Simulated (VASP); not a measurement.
# TmB2Ru2 (P1) in VASP: single point with PBE

Aim: the single point of TmB2Ru2 with PBE.

Everything below comes from runs of VASP 6.6.1. Logs are shortened: lines on timing, memory, paths and dates and some standing lists are left out, and cuts for length are marked.

## (1) The cell of the first run

The typed cell holds 5 atoms: a = 3.723 Å, b = 3.801 Å, c = 5.227 Å, α = 66.66°, β = 68.09°, γ = 89.57°.

## (2) Single point, PBE

The input, INCAR:

```
SYSTEM = TmB2Ru2
  PREC = Accurate
  ENCUT = 520
  EDIFF = 1E-6
  ISMEAR = -1
  SIGMA = 0.1
  LREAL = .False.
  LASPH = .True.
  NELM = 100
  ALGO = Normal
  ISIF = 2
  LWAVE = .False.
  LCHARG = .True.
  GGA = PE
  LELF = .True.
  LVHAR = .True.
  NBANDS = 36
```

The input, KPOINTS:

```
Automatic mesh
0
Gamma
  5 5 4
  0.5 0 0.5
```

The input, POSCAR:

```
TmB2Ru2
1.0
    0.0138240000      3.7233050000     -0.0314630000
    3.8000540000      0.0138240000     -0.0671700000
    1.9852920000      1.9052650000     -4.4440180000
Tm B Ru
1 2 2
Direct
    0.0063390000      0.0261160000      0.9942000000
    0.3814750000      0.4092720000      0.2310990000
    0.6293440000      0.6553780000      0.7246310000
    0.7654450000      0.2101130000      0.4808520000
    0.1856320000      0.7414980000      0.5174110000
```

Potentials or basis: VASP PAW PBE potentials, release 64 (Tm, B, Ru_pv).

On the command line:

```console
cat potpaw_PBE.64/Tm/POTCAR potpaw_PBE.64/B/POTCAR potpaw_PBE.64/Ru_pv/POTCAR > POTCAR
mpirun -np 1 vasp_std > vasp.out
```

OUTCAR:

```text
SYSTEM = TmB2Ru2
   PREC = Accurate
   ENCUT = 520
   EDIFF = 1E-6
   ISMEAR = -1
   LREAL = .False.
   LASPH = .True.
   NELM = 100
   ISIF = 2
   GGA = PE

 ion  position               nearest neighbor table
   1  0.006  0.026  0.994-   4 2.73   5 2.73   2 2.81   3 2.84   2 2.84   5 2.85   2 2.88   2 2.89
                             3 2.90   3 2.90   4 2.93   5 2.95   4 2.97   4 3.00   5 3.08
   2  0.381  0.409  0.231-   4 2.13   4 2.22   5 2.24   5 2.33   1 2.81   1 2.84   1 2.88   1 2.89

   3  0.629  0.655  0.725-   5 1.90   4 1.93   5 2.25   4 2.44   1 2.84   1 2.90   1 2.90
   4  0.765  0.210  0.481-   3 1.93   2 2.13   2 2.22   5 2.36   3 2.44   5 2.67   5 2.71   1 2.73
                             1 2.93   5 2.95   1 2.97   1 3.00
   5  0.186  0.741  0.517-   3 1.90   2 2.24   3 2.25   2 2.33   4 2.36   4 2.67   4 2.71   1 2.73
                             1 2.85   4 2.95   1 2.95   1 3.08

  LATTYP: Found a triclinic cell.
 ALAT       =     3.7234635954
 B/A-ratio  =     1.4235847991
 C/A-ratio  =     1.3583717316
 COS(alpha) =     0.0010062750
 COS(beta)  =     0.3562497002
 COS(gamma) =     0.6970754479

  Lattice vectors:

 A1 = (   0.0138240000,   3.7233050000,  -0.0314630000)
 A2 = (  -3.7862300000,   3.7094810000,   0.0357070000)
 A3 = (   1.8285860000,   1.8318640000,   4.3453850000)

Analysis of symmetry for initial positions (statically):
=====================================================================
 Subroutine PRICEL returns:
 Original cell was already a primitive cell.

 Routine SETGRP: Setting up the symmetry group for a
 triclinic supercell.

 Subroutine GETGRP returns: Found  1 space group operations
 (whereof  1 operations were pure point group operations)
 out of a pool of  2 trial point group operations.

The static configuration has the point symmetry C_1 .

Analysis of symmetry for dynamics (positions and initial velocities):
=====================================================================
 Subroutine PRICEL returns:
 Original cell was already a primitive cell.

 Routine SETGRP: Setting up the symmetry group for a
 triclinic supercell.

 Subroutine GETGRP returns: Found  1 space group operations
 (whereof  1 operations were pure point group operations)
 out of a pool of  2 trial point group operations.

The dynamic configuration has the point symmetry C_1 .

 Subroutine INISYM returns: Found  1 space group operations
 (whereof  1 operations are pure point group operations),
 and found     1 'primitive' translations

----------------------------------------------------------------------------------------
[... 102 lines left out ...]
   NSW    =      0    number of steps for IOM
   IBRION =     -1    ionic relax: 0-MD 1-quasi-New 2-CG
   NFREE  =      0    steps in history (QN), initial steepest desc. (CG)
   ISIF   =      2    stress and relaxation
   ISYM   =      2    0-nonsym 1-usesym 2-fastsym
   POTIM  = 0.5000    time-step for ionic-motion
   TEBEG  =    0.0;   TEEND  =   0.0 temperature during run
   PSTRESS=    0.0 pullay stress
   NELECT =      57.0000    total number of electrons
   NUPDOWN=      -1.0000    fix difference up-down
   EMIN   =  10.00;   EMAX   =-10.00  energy-range for DOS
   EFERMI =   0.00;   METHOD = LEGACY
   ISMEAR =    -1;   SIGMA  =   0.10  broadening in eV -4-tet -1-fermi 0-gaus
   EFERMI_NEDOS =   21; number of points for ismear=-14 and -15
   IALGO  =     38    algorithm
   IMIX   =      4    mixing-type and parameters
     AMIX     =   0.40;   BMIX     =  1.00
     AMIX_MAG =   1.60;   BMIX_MAG =  1.00
  volume/ion in A,a.u.               =      12.43        83.89
  Fermi-wavevector in a.u.,A,eV,Ry     =   1.590529  3.005663 34.419767  2.529782
  Thomas-Fermi vector in A             =   2.689210
   LORBIT       =      0    0 simple, 1 ext, 2 COOP (PROOUT), +10 PAW based schemes
   GGA     = PE    functional components
   LHFCALC =     F    Hartree Fock is set to
   AEXX    =    0.0000 exact exchange contribution
   IVDW    =     0    specifies the selected vdW correction
   LEPSILON=     F    determine dielectric tensor
   LRPA    =     F    only Hartree local field effects (RPA)
 non-spin polarized calculation
  energy-cutoff  :      520.00
  volume of cell :       62.15
 maximum number of plane-waves:      1688
   NGX = 13   NGY = 15   NGZ = 19

 number of electron      57.0000008 magnetization

 Free energy of the ion-electron system (eV)
  ---------------------------------------------------
  ext. energy  EPLUGINS =         0.00000000
  ---------------------------------------------------
  free energy    TOTEN  =       -35.89272516 eV

  energy without entropy =      -35.49408411  energy(sigma->0) =      -35.69340463

 E-fermi :   8.0562     XC(G=0): -12.9243

 val. band max:        8.0549124549   @ k =   0.5000  -0.2000   0.1250
 cond. band min:       8.0569359843   @ k =   0.3000   0.2000   0.1250
 fundamental gap:      0.0020235294
 Fermi energy:         8.0561754356

 k-point     1 :       0.1000    0.0000    0.1250
  band No.  band energies     occupation
      1     -41.2847      2.00000
      2     -35.0838      2.00000
      3     -34.6997      2.00000
      4     -34.4368      2.00000
      5     -34.2898      2.00000
      6     -34.2701      2.00000
[... 925 lines left out ...]
     35      13.7438      0.00000
     36      13.9183      0.00000

 [... further k-points ...]

------------------------ aborting loop because EDIFF is reached ----------------------------------------

  FORCE on cell =-STRESS in cart. coord.  units (eV):
  Direction    XX          YY          ZZ          XY          YZ          ZX
  --------------------------------------------------------------------------------------
  -------------------------------------------------------------------------------------
  Total        8.1331104     10.1389622      8.2732372     -2.9485499      1.7231632      2.5154214
  in kB      209.6488223    261.3540667    213.2608982    -76.0053632     44.4183243     64.8405240
  external PRESSURE =     228.0879291 kB  Pullay stress =       0.0000000 kB

 VOLUME and BASIS-vectors are now :
 -----------------------------------------------------------------------------
  energy-cutoff  :      520.00
  volume of cell :       62.15
      direct lattice vectors                 reciprocal lattice vectors
     0.013824000  3.723305000 -0.031463000     0.001070593  0.269555214  0.116043535
     3.800054000  0.013824000 -0.067170000     0.265248755  0.000016558  0.118502620
     1.985292000  1.905265000 -4.444018000    -0.004016735 -0.001908662 -0.227634294

 POSITION                                       TOTAL-FORCE (eV/Angst)
 -----------------------------------------------------------------------------------
      2.07311      1.91818     -4.42020        -0.578863     -0.333108     -0.033432
      2.01933      1.86631     -1.06650        -0.368135      0.378985     -0.152701
      3.93778      3.73291     -3.28410        -2.130743     -2.483656     -3.017858
      1.76365      3.76904     -2.17511         5.438904     -2.856442      0.632753
      3.84751      1.68722     -2.35503        -2.361162      5.294222      2.571237
 -----------------------------------------------------------------------------------
    total drift:                               -0.000050      0.000488      0.000127

  FREE ENERGIE OF THE ION-ELECTRON SYSTEM (eV)
  ---------------------------------------------------
  free  energy   TOTEN  =       -35.8927251598 eV

  energy  without entropy=      -35.4940841074  energy(sigma->0) =      -35.69340463
```

OSZICAR:

```text
N       E                     dE             d eps       ncg     rms          rms(c)
DAV:   1     0.498462535353E+03    0.49846E+03   -0.27129E+04  5800   0.894E+03
DAV:   2     0.234389776822E+02   -0.47502E+03   -0.45984E+03  5392   0.122E+03
DAV:   3    -0.333686475946E+02   -0.56808E+02   -0.54091E+02  5148   0.212E+02
DAV:   4    -0.392166305691E+02   -0.58480E+01   -0.56629E+01  6652   0.544E+01
[... 47 lines left out ...]
DAV:  52    -0.358927352420E+02    0.12223E-04   -0.15047E-05  5600   0.108E-01    0.368E-01
DAV:  53    -0.358927300387E+02    0.52034E-05   -0.61605E-06  3624   0.897E-02    0.349E-01
DAV:  54    -0.358927274969E+02    0.25417E-05   -0.49524E-06  3560   0.461E-02    0.294E-01
DAV:  55    -0.358927259970E+02    0.14999E-05   -0.27164E-06  3168   0.414E-02    0.249E-01
DAV:  56    -0.358927251598E+02    0.83716E-06   -0.16213E-06  2656   0.308E-02
   1 F= -.35892725E+02 E0= -.35693405E+02  d E =-.398641E+00
```

stdout:

```text
POSCAR found type information on POSCAR TmB Ru
 POSCAR found :  3 types and       5 ions
 scaLAPACK will be used
 LDA part: xc-table for (Slater+PW92), standard interpolation
 POSCAR, INCAR and KPOINTS ok, starting setup
 FFT: planning ... GRIDC
 FFT: planning ... GRID_SOFT
 FFT: planning ... GRID
 WAVECAR not read
 entering main loop
```

Wall time 6.4 min (1 thread of Intel Xeon Platinum 8488C (Sapphire Rapids), shared host); peak memory 0.28 GiB.

What came out:

| Quantity | Value |
| --- | --- |
| Free energy | -35.8927 eV |
| Pressure | 22.8 GPa |
| Largest force | 6.342 eV/Å |
| Band gap on the k mesh | zero (an odd number of electrons rules out a gap without spin polarisation) |

Forces on the atoms (eV/Å):
```
Tm  -0.579 -0.333 -0.033
B   -0.368  0.379 -0.153
B   -2.131 -2.484 -3.018
Ru   5.439 -2.856  0.633
Ru  -2.361  5.294  2.571
```

Caveat: the k points lie up to 0.37 Å⁻¹ apart, too coarse for converged energies and pressures of a metal; spin-orbit coupling is left out, which moves the levels of the heavy elements; semilocal functionals describe open f shells poorly, which spoils levels, moments and volumes; forces of over 1 eV/Å act on the atoms, so gaps and moduli don't describe the material at rest. Spin polarisation is off, so any magnetic state and its effect on volume and gap are missing.
